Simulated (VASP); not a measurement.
Set up this calculation in VASP 6.6.1, as the native input.

| Property | Result |
| --- | --- |
| Task | single point |
| Functional | PBE |
| Potentials or basis | VASP PAW PBE potentials, release 64 (N, Al) |
| Cutoff | 520 eV |
| k mesh | 9 × 9 × 1 |
| Occupations | fermi-dirac, width 0.3 eV |
| Spin | no spin polarisation |
| Dipole correction | yes |
| Further INCAR settings | ALGO = Normal; EDIFF = 1e-06; NBANDS = 36 |

The structure of AlN lies in POSCAR:

```
AlN
1.0
    3.1302395629      0.0000000000      0.0000000000
   -1.5651197815      2.7108669814      0.0000000000
    0.0000000000      0.0000000000     28.1393661353
N Al
6 6
Direct
    0.3333333333      0.6666666667      0.2665305240
    0.6666666667      0.3333333333      0.3556935071
    0.3333333333      0.6666666667      0.4448564902
    0.6666666667      0.3333333333      0.5340194733
    0.3333333333      0.6666666667      0.6231824564
    0.6666666667      0.3333333333      0.7123454395
    0.6666666667      0.3333333333      0.2876545605
    0.3333333333      0.6666666667      0.3768175436
    0.6666666667      0.3333333333      0.4659805267
    0.3333333333      0.6666666667      0.5551435098
    0.6666666667      0.3333333333      0.6443064929
    0.3333333333      0.6666666667      0.7334694760
```

These files were run (other wordings do the same):

INCAR

```
PREC     = Accurate       # precision mode
ENCUT    = 520            # plane-wave cutoff, eV
EDIFF    = 1E-6           # SCF threshold, eV
ISMEAR   = -1             # smearing method
SIGMA    = 0.3            # smearing width, eV
LREAL    = F              # projectors in reciprocal space
LASPH    = T              # aspherical terms in the spheres
NELM     = 100            # most SCF steps
ALGO     = Normal         # electronic algorithm
ISIF     = 2              # what is computed and relaxed
LWAVE    = F              # write WAVECAR
LCHARG   = F              # write CHGCAR
LDIPOL   = T            
IDIPOL   = 3            
DIPOL    = 0.5 0.5 0.500
GGA      = PE             # functional
NBANDS   = 36             # bands
```

KPOINTS

```
Automatic mesh
0
Gamma
  9 9 1
```

Potentials or basis: VASP PAW PBE potentials, release 64 (N, Al).

Run with:

```sh
$ cat potpaw_PBE.64/N/POTCAR potpaw_PBE.64/Al/POTCAR > POTCAR
$ mpirun -np 1 vasp_std > vasp.out
```

Results of the run:

- Largest force: 2.140 eV/Å
- Band gap on the k mesh: zero (bands 24 and 25 overlap by 0.30 eV)

Caveat: so wide a smearing shifts energies and pressures.

It took 2.5 min on 1 thread of AMD EPYC 9R45 96-Core Processor (Zen 5), with other jobs on the host, peak memory 0.33 GiB.
